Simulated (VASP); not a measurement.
# Sc2Al (P1) in VASP: single point with PBEsol

Aim: the single point of Sc2Al with PBEsol.

All numbers are computed with VASP 6.6.1; they aren't measurements. Logs are shortened: lines on timing, memory, paths and dates and some standing lists are left out, and cuts for length are marked.

## 1. The cell of the first run

The typed cell holds 6 atoms: a = 4.898 Å, b = 4.931 Å, c = 6.175 Å, α = 89.64°, β = 91.18°, γ = 120.63°.

## 2. Single point, PBEsol

Input file INCAR:

```
SYSTEM = Sc2Al
  PREC = Accurate
  ENCUT = 520
  EDIFF = 1E-7
  ISMEAR = 0
  SIGMA = 0.1
  LREAL = .FALSE.
  LASPH = .TRUE.
  NELM = 100
  ALGO = Fast
  ISIF = 2
  LWAVE = .FALSE.
  LCHARG = .FALSE.
  GGA = PS
  NBANDS = 34
```

Input file KPOINTS:

```
Automatic mesh
0
G
  8 8 6
  0 0 0
```

Input file POSCAR:

```
Sc2Al
1.0
    4.8975982271     -0.0366055545     -0.0507007564
   -2.4805004536      4.2613745402      0.0154381728
   -0.0638490692     -0.0144138432      6.1747536439
Sc Al
4 2
Direct
    0.0011442837     -0.0220988435     -0.0005929822
    0.0200119774      0.0055233594      0.4920684052
    0.3284685611      0.6788900254      0.7567703594
    0.6601932642      0.3298386481      0.2615353841
    0.3262094397      0.6574383080      0.2443870971
    0.6627271114      0.3065041705      0.7347099420
```

Potentials or basis: VASP PAW PBE potentials, release 64 (Sc_sv, Al).

Command:

```sh
$ cat potpaw_PBE.64/Sc_sv/POTCAR potpaw_PBE.64/Al/POTCAR > POTCAR
$ mpirun -np 1 vasp_std > vasp.out
```

OUTCAR:

```text
SYSTEM = Sc2Al
   PREC = Accurate
   ENCUT = 520
   EDIFF = 1E-7
   ISMEAR = 0
   LREAL = .FALSE.
   LASPH = .TRUE.
   NELM = 100
   ISIF = 2
   GGA = PS

 ion  position               nearest neighbor table
   1  0.001  0.978  0.999-   2 3.04   3 3.09   5 3.12   2 3.14   3 3.19   4 3.19   4 3.20   5 3.25
                             5 3.25   6 3.26   6 3.26   6 3.28   3 3.34   4 3.39
   2  0.020  0.006  0.492-   1 3.04   6 3.07   4 3.08   1 3.14   3 3.15   5 3.17   4 3.19   5 3.21
                             6 3.21   4 3.23   5 3.27   3 3.29   6 3.33   3 3.37
   3  0.328  0.679  0.757-   6 2.67   6 2.81   5 3.01   6 3.02   1 3.09   2 3.15   5 3.17   1 3.19
                             2 3.29   1 3.34   2 3.37
   4  0.660  0.330  0.262-   5 2.81   5 2.82   5 2.85   6 2.92   2 3.08   1 3.19   2 3.19   1 3.20
                             2 3.23   6 3.26   1 3.39
   5  0.326  0.657  0.244-   4 2.81   4 2.82   4 2.85   3 3.01   1 3.12   3 3.17   2 3.17   2 3.21
                             1 3.25   1 3.25   2 3.27
   6  0.663  0.307  0.735-   3 2.67   3 2.81   4 2.92   3 3.02   2 3.07   2 3.21   4 3.26   1 3.26
                             1 3.26   1 3.28   2 3.33

  LATTYP: Found a triclinic cell.
 ALAT       =     4.8979974405
 B/A-ratio  =     1.0066897908
 C/A-ratio  =     1.2607398520
 COS(alpha) =     0.0063150947
 COS(beta)  =     0.0206722164
 COS(gamma) =     0.5095165334

  Lattice vectors:

 A1 = (   4.8975982271,  -0.0366055545,  -0.0507007564)
 A2 = (   2.4805004536,  -4.2613745402,  -0.0154381728)
 A3 = (   0.0638490692,   0.0144138432,  -6.1747536439)

Analysis of symmetry for initial positions (statically):
=====================================================================
 Subroutine PRICEL returns:
 Original cell was already a primitive cell.

 Routine SETGRP: Setting up the symmetry group for a
 triclinic supercell.

 Subroutine GETGRP returns: Found  1 space group operations
 (whereof  1 operations were pure point group operations)
 out of a pool of  2 trial point group operations.

The static configuration has the point symmetry C_1 .

Analysis of symmetry for dynamics (positions and initial velocities):
=====================================================================
 Subroutine PRICEL returns:
 Original cell was already a primitive cell.

 Routine SETGRP: Setting up the symmetry group for a
 triclinic supercell.

 Subroutine GETGRP returns: Found  1 space group operations
 (whereof  1 operations were pure point group operations)
 out of a pool of  2 trial point group operations.

The dynamic configuration has the point symmetry C_1 .

 Subroutine INISYM returns: Found  1 space group operations
 (whereof  1 operations are pure point group operations),
 and found     1 'primitive' translations

----------------------------------------------------------------------------------------

                                     Primitive cell

  volume of cell :     128.2950

  direct lattice vectors                    reciprocal lattice vectors
     4.897598227 -0.036605554 -0.050700756     0.205098800  0.119377121  0.002399456
    -2.480500454  4.261374540  0.015438173     0.001767497  0.235692848  0.000568459
    -0.063849069 -0.014413843  6.174753644     0.001679642  0.000390921  0.161968062

  length of vectors
     4.897997441  4.930764019  6.175100568     0.237322928  0.235700160  0.161977242

  position of ions in fractional coordinates (direct lattice)
     0.001144284  0.977901157  0.999407018
     0.020011977  0.005523359  0.492068405
     0.328468561  0.678890025  0.756770359
     0.660193264  0.329838648  0.261535384
     0.326209440  0.657438308  0.244387097
     0.662727111  0.306504170  0.734709942

  ion indices of the primitive-cell ions
   primitive index   ion index
                 1           1
                 2           2
                 3           3
                 4           4
                 5           5
                 6           6

----------------------------------------------------------------------------------------

 KPOINTS: Automatic mesh

Automatic generation of k-mesh.
 Grid dimensions read from file:
 generate k-points for:    8    8    6

 Generating k-lattice:

  Cartesian coordinates                     Fractional coordinates (reciprocal lattice)
     0.025637350  0.014922140  0.000299932     0.125000000 -0.000000000 -0.000000000
     0.000220937  0.029461606  0.000071057    -0.000000000  0.125000000 -0.000000000
     0.000279940  0.000065154  0.026994677    -0.000000000 -0.000000000  0.166666667

  Length of vectors
     0.029665366  0.029462520  0.026996207

  Shift w.r.t. Gamma in fractional coordinates (k-lattice)
     0.000000000  0.000000000  0.000000000

 Subroutine IBZKPT returns following result:
 ===========================================

 Found    196 irreducible k-points:

 Following reciprocal coordinates:
            Coordinates               Weight
  0.000000  0.000000  0.000000      1.000000
  0.125000 -0.000000  0.000000      2.000000
  0.250000 -0.000000  0.000000      2.000000
  0.375000 -0.000000  0.000000      2.000000
  0.500000 -0.000000  0.000000      1.000000
 -0.000000  0.125000 -0.000000      2.000000
[... 16 lines left out ...]
  0.125000  0.375000  0.000000      2.000000
  0.250000  0.375000  0.000000      2.000000
 [... further k-points ...]
   k-points           NKPTS =    196   k-points in BZ     NKDIM =    196   number of bands    NBANDS=     34
   number of dos      NEDOS =    301   number of ions     NIONS =      6
   total plane-waves  NPLWV =  69120
   dimension x,y,z NGX =    36 NGY =   40 NGZ =   48
   dimension x,y,z NGXF=    72 NGYF=   80 NGZF=   96
   ions per type =               4   2
   NGX,Y,Z   is equivalent  to a cutoff of  12.22, 13.49, 12.92 a.u.
   NGXF,Y,Z  is equivalent  to a cutoff of  24.44, 26.97, 25.85 a.u.
 SYSTEM =  Sc2Al
   PREC   = accura    normal or accurate (medium, high low for compatibility)
   ISTART =      0    job   : 0-new  1-cont  2-samecut
   ICHARG =      2    charge: 1-file 2-atom 10-const
   ISPIN  =      1    spin polarized calculation?
   LNONCOLLINEAR =      F non collinear calculations
   LSORBIT =      F    spin-orbit coupling
   LASPH  =      T    aspherical Exc in radial PAW
   ENCUT  =  520.0 eV  38.22 Ry    6.18 a.u.   9.11  9.17 11.48*2*pi/ulx,y,z
   NELM   =    100;   NELMIN=  2; NELMDL= -5     # of ELM steps
   EDIFF  = 0.1E-06   stopping-criterion for ELM
   LREAL  =      F    real-space projection
   EDIFFG = 0.1E-05   stopping-criterion for IOM
   NSW    =      0    number of steps for IOM
   IBRION =     -1    ionic relax: 0-MD 1-quasi-New 2-CG
   NFREE  =      0    steps in history (QN), initial steepest desc. (CG)
   ISIF   =      2    stress and relaxation
   ISYM   =      2    0-nonsym 1-usesym 2-fastsym
   POTIM  = 0.5000    time-step for ionic-motion
   TEBEG  =    0.0;   TEEND  =   0.0 temperature during run
   PSTRESS=    0.0 pullay stress
   NELECT =      50.0000    total number of electrons
   NUPDOWN=      -1.0000    fix difference up-down
   EMIN   =  10.00;   EMAX   =-10.00  energy-range for DOS
   EFERMI =   0.00;   METHOD = LEGACY
   ISMEAR =     0;   SIGMA  =   0.10  broadening in eV -4-tet -1-fermi 0-gaus
   EFERMI_NEDOS =   21; number of points for ismear=-14 and -15
   IALGO  =     68    algorithm
   IMIX   =      4    mixing-type and parameters
     AMIX     =   0.40;   BMIX     =  1.00
     AMIX_MAG =   1.60;   BMIX_MAG =  1.00
  volume/ion in A,a.u.               =      21.38       144.30
  Fermi-wavevector in a.u.,A,eV,Ry     =   1.195808  2.259750 19.455750  1.429957
  Thomas-Fermi vector in A             =   2.331764
   LORBIT       =      0    0 simple, 1 ext, 2 COOP (PROOUT), +10 PAW based schemes
   GGA     = PS    functional components
   LHFCALC =     F    Hartree Fock is set to
   AEXX    =    0.0000 exact exchange contribution
   IVDW    =     0    specifies the selected vdW correction
   LEPSILON=     F    determine dielectric tensor
   LRPA    =     F    only Hartree local field effects (RPA)
 non-spin polarized calculation
 RMM-DIIS sequential band-by-band and
 Gauss-broadening in eV      SIGMA  =   0.10
  energy-cutoff  :      520.00
  volume of cell :      128.30
 maximum number of plane-waves:      3478
   NGX = 19   NGY = 19   NGZ = 23

 number of electron      50.0000000 magnetization

 Free energy of the ion-electron system (eV)
  ---------------------------------------------------
  ext. energy  EPLUGINS =         0.00000000
  ---------------------------------------------------
  free energy    TOTEN  =       -36.47554953 eV

  energy without entropy =      -36.43546722  energy(sigma->0) =      -36.45550838

 E-fermi :   4.7136     XC(G=0): -10.1618

 val. band max:        4.7100358267   @ k =   0.0000  -0.0000   0.3333
 cond. band min:       4.7160212466   @ k =   0.1250   0.3750   0.3333
 fundamental gap:      0.0059854199
 Fermi energy:         4.7135959246

 k-point     1 :       0.0000    0.0000    0.0000
  band No.  band energies     occupation
      1     -44.6101      2.00000
      2     -44.5356      2.00000
      3     -44.5111      2.00000
      4     -44.4787      2.00000
      5     -23.4591      2.00000
      6     -23.4362      2.00000
[... 26 lines left out ...]
     33       7.4671      0.00000
     34       7.8971      0.00000

 k-point     2 :       0.1250   -0.0000    0.0000
  band No.  band energies     occupation
      1     -44.6087      2.00000
      2     -44.5351      2.00000
      3     -44.5114      2.00000
      4     -44.4802      2.00000
      5     -23.4707      2.00000
      6     -23.4361      2.00000
[... 26 lines left out ...]
     33       7.3439      0.00000
     34       7.4130      0.00000
[... 775 lines left out ...]
     33       6.7089      0.00000
     34       7.1160      0.00000

 k-point    24 :       0.2500    0.3750    0.0000
  band No.  band energies     occupation
      1     -44.6000      2.00000
      2     -44.5294      2.00000
      3     -44.5165      2.00000
      4     -44.4893      2.00000
      5     -23.5142      2.00000
      6     -23.4435      2.00000
[... 26 lines left out ...]
     33       6.7222      0.00000
     34       6.7857      0.00000

 [... further k-points ...]

------------------------ aborting loop because EDIFF is reached ----------------------------------------

  FORCE on cell =-STRESS in cart. coord.  units (eV):
  Direction    XX          YY          ZZ          XY          YZ          ZX
  --------------------------------------------------------------------------------------
  -------------------------------------------------------------------------------------
  Total       -1.7404815     -0.7002515     -1.4646732      0.9342060     -0.0177114      0.7313078
  in kB      -21.7355236     -8.7448974    -18.2911671     11.6665743     -0.2211845      9.1327362
  external PRESSURE =     -16.2571960 kB  Pullay stress =       0.0000000 kB

 VOLUME and BASIS-vectors are now :
 -----------------------------------------------------------------------------
  energy-cutoff  :      520.00
  volume of cell :      128.30
      direct lattice vectors                 reciprocal lattice vectors
     4.897598227 -0.036605554 -0.050700756     0.205098800  0.119377121  0.002399456
    -2.480500454  4.261374540  0.015438173     0.001767497  0.235692848  0.000568459
    -0.063849069 -0.014413843  6.174753644     0.001679642  0.000390921  0.161968062

 POSITION                                       TOTAL-FORCE (eV/Angst)
 -----------------------------------------------------------------------------------
     -2.48389      4.15276      6.18613        -0.323879      0.350079     -0.008111
      0.05289      0.01571      3.03747        -0.449972     -0.183714      0.341788
     -0.12360      2.87007      4.66670         0.668997     -1.029741     -0.363346
      2.39850      1.37763      1.58654         0.293471     -0.140894     -0.600548
     -0.04874      2.78613      1.50264         0.137932      0.107584      0.177305
      2.43858      1.27128      4.50778        -0.326549      0.896686      0.452912
 -----------------------------------------------------------------------------------
    total drift:                                0.000038     -0.000040      0.000379

  FREE ENERGIE OF THE ION-ELECTRON SYSTEM (eV)
  ---------------------------------------------------
  free  energy   TOTEN  =       -36.4755495342 eV

  energy  without entropy=      -36.4354672232  energy(sigma->0) =      -36.45550838
```

It took 37 min on 1 thread of Intel Xeon 8259CL, shared host; peak memory 0.73 GiB.

What came out:

```
Free energy            : -36.4755 eV
Pressure               : -1.6 GPa
Largest force          : 1.281 eV/Å
Band gap on the k mesh : zero (bands 25 and 26 overlap by 0.61 eV)
```

Forces on the atoms (eV/Å):
```
Sc  -0.324  0.350 -0.008
Sc  -0.450 -0.184  0.342
Sc   0.669 -1.030 -0.363
Sc   0.293 -0.141 -0.601
Al   0.138  0.108  0.177
Al  -0.327  0.897  0.453
```

Stress tensor (GPa, compression positive):
```
-2.17  1.17  0.91
 1.17 -0.87 -0.02
 0.91 -0.02 -1.83
```

Levels at points of the mesh, in eV from the Fermi level:
| k point | band 21 | band 22 | band 23 | band 24 | band 25 | band 26 | band 27 | band 28 | band 29 | band 30 |
| --- | --- | --- | --- | --- | --- | --- | --- | --- | --- | --- |
| (0.00, 0.00, 0.00) | -1.73 | -0.77 | -0.65 | -0.59 | -0.39 | -0.33 | -0.06 | -0.02 | 1.72 | 1.87 |
| (0.50, 0.00, 0.00) | -1.28 | -1.15 | -1.01 | -0.90 | -0.70 | 0.20 | 0.38 | 0.79 | 1.02 | 1.18 |
| (0.00, 0.50, 0.00) | -1.24 | -1.13 | -1.09 | -0.82 | -0.72 | 0.19 | 0.48 | 0.79 | 1.04 | 1.18 |
| (0.50, 0.50, 0.00) | -1.30 | -1.13 | -1.01 | -0.80 | -0.62 | 0.21 | 0.32 | 0.79 | 1.04 | 1.20 |
| (0.00, 0.00, 0.50) | -1.45 | -1.39 | -1.07 | -1.05 | 0.04 | 0.10 | 0.10 | 0.15 | 1.37 | 1.47 |
| (0.50, 0.00, 0.50) | -1.18 | -1.13 | -0.95 | -0.85 | 0.05 | 0.24 | 0.43 | 0.57 | 1.04 | 1.18 |
| (0.00, 0.50, 0.50) | -1.16 | -1.09 | -0.86 | -0.86 | 0.12 | 0.18 | 0.43 | 0.51 | 1.15 | 1.21 |
| (0.50, 0.50, 0.50) | -1.19 | -1.11 | -0.89 | -0.81 | 0.16 | 0.22 | 0.47 | 0.53 | 1.07 | 1.08 |

Caveat: the PAW data sets were made with another functional, which shifts forces and pressure a little.
